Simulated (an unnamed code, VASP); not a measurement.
**One calculation of Au, two programs**

```xyz
1
Lattice="0.0000 2.0230 2.0230 2.0230 0.0000 2.0230 2.0230 2.0230 0.0000" Properties=species:S:1:pos:R:3 pbc="T T T"
Au    0.0000    0.0000    0.0000
```

Alike in both runs: task single point; functional LDA; k mesh 14 × 14 × 14; occupations fermi-dirac, width 0.1 eV; no spin polarisation.

|  | VASP | unnamed code |
| --- | --- | --- |
| version | VASP 6.6.1 | unnamed code |
| potentials or method | VASP PAW LDA potentials, release 64 (Au), cutoff 520 eV | plane waves (420 eV) with PAW, scalar-relativistic |
| valence electrons in the cell | 11 | 19 |

```csv
,VASP,unnamed code,unnamed code less VASP
pressure (GPa),0.8,0.3,-0.50
```

LDA's correlation is that of Perdew and Zunger in VASP and of Perdew and Wang (1992) in the unnamed code. VASP's potentials hold 11 valence electrons a cell and the unnamed code's 19, so a difference there can come from the potentials and not from the codes.

Neither program's run includes spin-orbit coupling.

How long it took:

|  | VASP | unnamed code |
| --- | --- | --- |
| wall time | not given | 0.84 s |
| run on | 1 core | 2 threads |
| processor | Intel Xeon 8259CL | Arm Neoverse V1 |
| launch command | `mpirun -np 1 vasp_std > vasp.out` | `dft run input.yaml --threads 2 --pin off --max-ram 5120MiB --backend cpu --events-out ev --progress --plain --runs-dir out` |

Each time is that of a single run on a host shared with other jobs, which can slow it. A run may also have computed things that aren't shown. The unnamed code was a development build. These times show the scale of the cost.
